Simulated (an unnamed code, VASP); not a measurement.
# Two plane-wave programs on CsGa3Se2O6F6

```
Cs Ga Se O F
1.0
     7.18760    0.00000    0.00000
    -3.59380    6.22464    0.00000
     0.00000    0.00000   11.86810
Cs Ga Se O F
2 6 4 12 12
Direct
  0.66667 0.33333 0.07628
  0.33333 0.66667 0.57628
  0.66719 0.83360 0.27022
  0.83360 0.66719 0.77022
  0.16640 0.83360 0.27022
  0.33281 0.16640 0.77022
  0.16640 0.33281 0.27022
  0.83360 0.16640 0.77022
  0.00000 0.00000 0.48574
  0.00000 0.00000 0.98574
  0.33333 0.66667 0.05230
  0.66667 0.33333 0.55230
  0.74877 0.87438 0.42460
  0.87438 0.74877 0.92460
  0.12562 0.87438 0.42460
  0.25123 0.12562 0.92460
  0.12562 0.25123 0.42460
  0.87438 0.12562 0.92460
  0.58417 0.79208 0.11300
  0.79208 0.58417 0.61300
  0.20792 0.79208 0.11300
  0.41583 0.20792 0.61300
  0.20792 0.41583 0.11300
  0.79208 0.20792 0.61300
  0.87055 0.74109 0.22845
  0.12945 0.87055 0.72845
  0.25891 0.12945 0.22845
  0.12945 0.25891 0.72845
  0.87055 0.12945 0.22845
  0.74109 0.87055 0.72845
  0.46300 0.92600 0.30813
  0.53700 0.46300 0.80813
  0.07400 0.53700 0.30813
  0.53700 0.07400 0.80813
  0.46300 0.53700 0.30813
  0.92600 0.46300 0.80813
```

Alike in both runs: functional PBE; k mesh 3 × 3 × 2; occupations fermi-dirac, width 0.02 eV; no spin polarisation.

The unnamed code relaxed the structure, and its values are those at the end. VASP's run is a single point on that final structure, the one shown.

```csv
,VASP,unnamed code
version,VASP 6.6.1,unnamed code
potentials or method,"VASP PAW PBE potentials, release 64 (Cs_sv, Ga_d, Se, O, F)","plane-wave PAW, scalar-relativistic"
plane-wave cutoff (eV),520,420
valence electrons in the cell,276,316
```

VASP gave:

| Quantity | Value |
| --- | --- |
| gap on the k mesh at the Fermi level (eV) | 4.96 |
| pressure (GPa) | 4.0 |
| rms of the force components (eV/Å) | 0.075 |

Question: What did the unnamed code give for the same quantities?

Answer: gap on the k mesh at the Fermi level (eV): 4.98; pressure (GPa): 3.3; rms of the force components (eV/Å): 0.006.

VASP's potentials hold 276 valence electrons a cell and the unnamed code's 316, so a difference there can come from the potentials and not from the codes. The unnamed code's warnings: stress scf threshold loose.

Neither program's run includes spin-orbit coupling.

Run times:

|  | unnamed code | VASP |
| --- | --- | --- |
| wall time | 41 s | not given |
| run on | 4 threads | 1 core |
| processor | Intel Xeon 6975P-C (Granite Rapids) | virtual AMD Turin |
| launch command | `dft run input.yaml --threads 4 --pin off --max-ram 8192MiB --backend cpu --events-out ev --progress --plain --runs-dir out` | `mpirun -np 1 vasp_std > vasp.out` |

Each run was timed once on a host shared with other jobs, which can slow it. The unnamed code's time covers its whole relaxation, of 5 steps. The unnamed code was a development build.
